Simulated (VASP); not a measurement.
# LiAl3O (P-3m1) in VASP: a series of runs

LiAl3O is run at these levels: PBE; tasks: single point.

Program: VASP 6.6.1. These are calculated values, not measurements. Logs are shortened: lines on timing, memory, paths and dates and some standing lists are left out, and cuts for length are marked.

### 1 The cell of the first run

The structure is trigonal, space group P-3m1 (No. 164). Conventional cell: a = 2.768 Å, b = 2.768 Å, c = 18.248 Å, α = 90.00°, β = 90.00°, γ = 120.00°. Li (site symmetry 3m) has 3 O at 2.06 Å and 6 Al at 2.77 to 2.82 Å and 6 Li at 2.77 Å within 2.9 Å. Within 2.5 Å of Al (site symmetry -3m) lie 6 O at 1.90 Å. Within 3.6 Å of Al (site symmetry 3m) lie 3 Li at 2.77 Å and 9 Al at 2.77 Å. Al (site symmetry 3m) has 12 Al at 2.77 to 2.78 Å within 3.6 Å. Al (site symmetry -3m) has 12 Al at 2.77 to 2.78 Å within 3.6 Å. Within 2.5 Å of O (site symmetry 3m) lie 3 Al at 1.90 Å and 3 Li at 2.06 Å.

### 2 Single point, PBE (12.11 Å³/atom)

The input, INCAR:

```
PREC = Accurate ; ENCUT = 520
EDIFF = 1E-6 ; ISMEAR = 0
SIGMA = 0.1 ; LREAL = F
LASPH = T ; NELM = 60
ALGO = Normal ; ISIF = 2
LWAVE = F ; LCHARG = F
GGA = PE ; NBANDS = 29
```

The input, KPOINTS:

```
regular mesh
0
Gamma
  12 12 2
```

The input, POSCAR:

```
LiAl3O
1.0
    2.7681173954      0.0000000000      0.0000000000
   -1.3840586977      2.3972599851      0.0000000000
    0.0000000000      0.0000000000     18.2482773993
Li Al O
2 6 2
Direct
    0.6666666667      0.3333333333      0.1274271205
    0.3333333333      0.6666666667      0.8725728795
    0.0000000000      0.0000000000      0.0000000000
    0.0000000000      0.0000000000      0.7487306263
    0.6666666667      0.3333333333      0.6248387432
    0.0000000000      0.0000000000      0.2512693737
    0.3333333333      0.6666666667      0.3751612568
    0.0000000000      0.0000000000      0.5000000000
    0.3333333333      0.6666666667      0.0562983525
    0.6666666667      0.3333333333      0.9437016475
```

Potentials or basis: VASP PAW PBE potentials, release 64 (Li_sv, Al, O).

Launch:

```bash
$ cat potpaw_PBE.64/Li_sv/POTCAR potpaw_PBE.64/Al/POTCAR potpaw_PBE.64/O/POTCAR > POTCAR
$ mpirun -np 1 vasp_std > vasp.out
```

OUTCAR:

```text
PREC = Accurate
   ENCUT = 520
   EDIFF = 1E-6
   ISMEAR = 0
   LREAL = F
   LASPH = T
   NELM = 60
   ISIF = 2
   GGA = PE

 ion  position               nearest neighbor table
   1  0.667  0.333  0.127-   9 2.06   9 2.06   9 2.06   6 2.77   6 2.77   6 2.77   3 2.82   3 2.82
                             3 2.82
   2  0.333  0.667  0.873-  10 2.06  10 2.06  10 2.06   4 2.77   4 2.77   4 2.77   3 2.82   3 2.82
                             3 2.82
   3  0.000  0.000  0.000-   9 1.90  10 1.90  10 1.90   9 1.90  10 1.90   9 1.90   1 2.82   2 2.82
                             2 2.82   1 2.82   1 2.82   2 2.82
   4  0.000  0.000  0.749-   2 2.77   2 2.77   2 2.77   5 2.77   5 2.77   5 2.77
   5  0.667  0.333  0.625-   4 2.77   4 2.77   4 2.77   8 2.78   8 2.78   8 2.78
   6  0.000  0.000  0.251-   1 2.77   1 2.77   1 2.77   7 2.77   7 2.77   7 2.77
   7  0.333  0.667  0.375-   6 2.77   6 2.77   6 2.77   8 2.78   8 2.78   8 2.78
   8  0.000  0.000  0.500-   5 2.78   7 2.78   5 2.78   7 2.78   5 2.78   7 2.78
   9  0.333  0.667  0.056-   3 1.90   3 1.90   3 1.90   1 2.06   1 2.06   1 2.06
  10  0.667  0.333  0.944-   3 1.90   3 1.90   3 1.90   2 2.06   2 2.06   2 2.06

  LATTYP: Found a hexagonal cell.
 ALAT       =     2.7681173954
 C/A-ratio  =     6.5923061752

  Lattice vectors:

 A1 = (   2.7681173954,   0.0000000000,   0.0000000000)
 A2 = (  -1.3840586977,   2.3972599851,   0.0000000000)
 A3 = (   0.0000000000,   0.0000000000,  18.2482773993)

Analysis of symmetry for initial positions (statically):
=====================================================================
 Subroutine PRICEL returns:
 Original cell was already a primitive cell.

 Routine SETGRP: Setting up the symmetry group for a
 hexagonal supercell.

 Subroutine GETGRP returns: Found 12 space group operations
 (whereof 12 operations were pure point group operations)
 out of a pool of 24 trial point group operations.

The static configuration has the point symmetry D_3d.

Analysis of symmetry for dynamics (positions and initial velocities):
=====================================================================
 Subroutine PRICEL returns:
 Original cell was already a primitive cell.

 Routine SETGRP: Setting up the symmetry group for a
 hexagonal supercell.

 Subroutine GETGRP returns: Found 12 space group operations
 (whereof 12 operations were pure point group operations)
 out of a pool of 24 trial point group operations.

The dynamic configuration has the point symmetry D_3d.

 Subroutine INISYM returns: Found 12 space group operations
[... 117 lines left out ...]
   IBRION =     -1    ionic relax: 0-MD 1-quasi-New 2-CG
   NFREE  =      0    steps in history (QN), initial steepest desc. (CG)
   ISIF   =      2    stress and relaxation
   ISYM   =      2    0-nonsym 1-usesym 2-fastsym
   POTIM  = 0.5000    time-step for ionic-motion
   TEBEG  =    0.0;   TEEND  =   0.0 temperature during run
   PSTRESS=    0.0 pullay stress
   NELECT =      36.0000    total number of electrons
   NUPDOWN=      -1.0000    fix difference up-down
   EMIN   =  10.00;   EMAX   =-10.00  energy-range for DOS
   EFERMI =   0.00;   METHOD = LEGACY
   ISMEAR =     0;   SIGMA  =   0.10  broadening in eV -4-tet -1-fermi 0-gaus
   EFERMI_NEDOS =   21; number of points for ismear=-14 and -15
   IALGO  =     38    algorithm
   IMIX   =      4    mixing-type and parameters
     AMIX     =   0.40;   BMIX     =  1.00
     AMIX_MAG =   1.60;   BMIX_MAG =  1.00
  volume/ion in A,a.u.               =      12.11        81.72
  Fermi-wavevector in a.u.,A,eV,Ry     =   1.092618  2.064749 16.242837  1.193815
  Thomas-Fermi vector in A             =   2.228887
   LORBIT       =      0    0 simple, 1 ext, 2 COOP (PROOUT), +10 PAW based schemes
   GGA     = PE    functional components
   LHFCALC =     F    Hartree Fock is set to
   AEXX    =    0.0000 exact exchange contribution
   IVDW    =     0    specifies the selected vdW correction
   LEPSILON=     F    determine dielectric tensor
   LRPA    =     F    only Hartree local field effects (RPA)
 non-spin polarized calculation
 Gauss-broadening in eV      SIGMA  =   0.10
  energy-cutoff  :      520.00
  volume of cell :      121.09
 maximum number of plane-waves:      3286
 NGX is ok and might be reduce to    24
   NGX = 11   NGY = 11   NGZ = 67

 number of electron      36.0000014 magnetization

 Free energy of the ion-electron system (eV)
  ---------------------------------------------------
  ext. energy  EPLUGINS =         0.00000000
  ---------------------------------------------------
  free energy    TOTEN  =       -46.52248219 eV

  energy without entropy =      -46.50146882  energy(sigma->0) =      -46.51197550

 E-fermi :   8.2690     XC(G=0): -10.4529

 val. band max:        8.2580749944   @ k =   0.2500   0.2500   0.5000
 cond. band min:       8.2726649528   @ k =   0.3333   0.1667   0.0000
 fundamental gap:      0.0145899585
 Fermi energy:         8.2690435781

 k-point     1 :       0.0000    0.0000    0.0000
  band No.  band energies     occupation
      1     -38.5046      2.00000
      2     -38.5045      2.00000
      3     -15.1869      2.00000
      4     -13.2254      2.00000
      5      -3.1660      2.00000
      6      -2.5181      2.00000
[... 757 lines left out ...]
     28      15.2699      0.00000
     29      15.6008      0.00000

 [... further k-points ...]
[... 5 lines left out ...]
  --------------------------------------------------------------------------------------
  -------------------------------------------------------------------------------------
  Total        6.9695660      6.9695660      6.9340300      0.0000000     -0.0000000     -0.0000000
  in kB       92.2135626     92.2135626     91.7433897      0.0000000     -0.0000000     -0.0000000
  external PRESSURE =      92.0568383 kB  Pullay stress =       0.0000000 kB

 VOLUME and BASIS-vectors are now :
 -----------------------------------------------------------------------------
  energy-cutoff  :      520.00
  volume of cell :      121.09
      direct lattice vectors                 reciprocal lattice vectors
     2.768117395  0.000000000  0.000000000     0.361256355  0.208571454  0.000000000
    -1.384058698  2.397259985  0.000000000     0.000000000  0.417142907  0.000000000
     0.000000000  0.000000000 18.248277399     0.000000000  0.000000000  0.054799693

 POSITION                                       TOTAL-FORCE (eV/Angst)
 -----------------------------------------------------------------------------------
      1.38406      0.79909      2.32533         0.000000      0.000000      0.004849
     -0.00000      1.59817     15.92295        -0.000000      0.000000     -0.004849
      0.00000      0.00000      0.00000        -0.000000     -0.000000      0.000000
      0.00000      0.00000     13.66304        -0.000000     -0.000000     -0.003781
      1.38406      0.79909     11.40223         0.000000     -0.000000      0.000485
      0.00000      0.00000      4.58523        -0.000000     -0.000000      0.003781
     -0.00000      1.59817      6.84605        -0.000000      0.000000     -0.000485
      0.00000      0.00000      9.12414        -0.000000     -0.000000      0.000000
     -0.00000      1.59817      1.02735         0.000000      0.000000     -0.002680
      1.38406      0.79909     17.22093        -0.000000     -0.000000      0.002680
 -----------------------------------------------------------------------------------
    total drift:                                0.000000      0.000000      0.000000

  FREE ENERGIE OF THE ION-ELECTRON SYSTEM (eV)
  ---------------------------------------------------
  free  energy   TOTEN  =       -46.5224821918 eV

  energy  without entropy=      -46.5014688162  energy(sigma->0) =      -46.51197550
```

stdout:

```text
POSCAR found type information on POSCAR LiAlO
 POSCAR found :  3 types and      10 ions
 scaLAPACK will be used
 LDA part: xc-table for (Slater+PW92), standard interpolation
 POSCAR, INCAR and KPOINTS ok, starting setup
 FFT: planning ... GRIDC
 FFT: planning ... GRID_SOFT
 FFT: planning ... GRID
 WAVECAR not read
 entering main loop
```

It took 99 s on 1 thread of AMD EPYC 9R45 (Zen 5), shared host; peak memory 0.29 GiB.

Results:

```
Free energy            : -46.5225 eV
Largest force          : 0.005 eV/Å
Band gap on the k mesh : zero (bands 18 and 19 overlap by 2.56 eV)
```

Forces on the atoms (eV/Å):
```
Li   0.000  0.000  0.005
Li   0.000  0.000 -0.005
Al   0.000  0.000  0.000
Al   0.000  0.000 -0.004
Al   0.000  0.000  0.000
Al   0.000  0.000  0.004
Al   0.000  0.000  0.000
Al   0.000  0.000  0.000
O    0.000  0.000 -0.003
O    0.000  0.000  0.003
```

Caveat: the cutoff is under 1.25 times the usual one of these potentials, so pressure, stress and relaxed cells hold a basis-set (Pulay) error.

(Part 1 of 2 ends here.)

The gap in the log of VASP goes by the Fermi energy; the results here count the filled bands.